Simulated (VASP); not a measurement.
Sr2Be2Te3, 7 atoms in the cell. The structure is trigonal, space group R-3m (No. 166). The conventional cell has a = 7.876 Å, b = 7.876 Å, c = 13.686 Å, α = 90.00°, β = 90.00°, γ = 120.00°. Within 4.7 Å of Sr (site symmetry -3m) lie 8 Be at 3.61 to 4.65 Å and 6 Te at 3.94 Å. Within 4.2 Å of Sr (site symmetry -3m) lie 6 Te at 3.22 Å and 2 Be at 3.24 Å. Within 3.3 Å of Be (site symmetry 3m) lie 3 Te at 2.47 Å and 1 Sr at 3.24 Å. Within 3.3 Å of Te (site symmetry 2/m) lie 2 Be at 2.47 Å and 2 Sr at 3.22 Å. The cell was generated, and may not be a known phase.

| Quantity | Value |
| --- | --- |
| Program | VASP 6.6.1 |
| Task | single point |
| Functional | PBE |
| Potentials or basis | VASP PAW PBE potentials, release 64 (Sr_sv, Be, Te) |
| Cutoff | 520 eV |
| k mesh | 3 × 3 × 3 |
| Occupations | gaussian, width 0.2 eV |
| Spin | no spin polarisation |
| Dipole correction | no |
| Further INCAR settings | ALGO = Normal; EDIFF = 1e-06; NBANDS = 30 |

Potentials or basis: VASP PAW PBE potentials, release 64 (Sr_sv, Be, Te).

Run with:

```sh
$ cat potpaw_PBE.64/Sr_sv/POTCAR potpaw_PBE.64/Be/POTCAR potpaw_PBE.64/Te/POTCAR > POTCAR
$ mpirun -np 1 vasp_std > vasp.out
```

Hardware: 1 thread of Intel(R) Xeon(R) Platinum 8259CL CPU @ 2.50GHz (Skylake/Cascade Lake) (shared host).

Task: How long does it take, and how much memory?

Result: It took 66 s on 1 thread of Intel(R) Xeon(R) Platinum 8259CL CPU @ 2.50GHz (Skylake/Cascade Lake) (shared host), peak memory 0.33 GiB. Counts: scf iterations 14, k points 6.
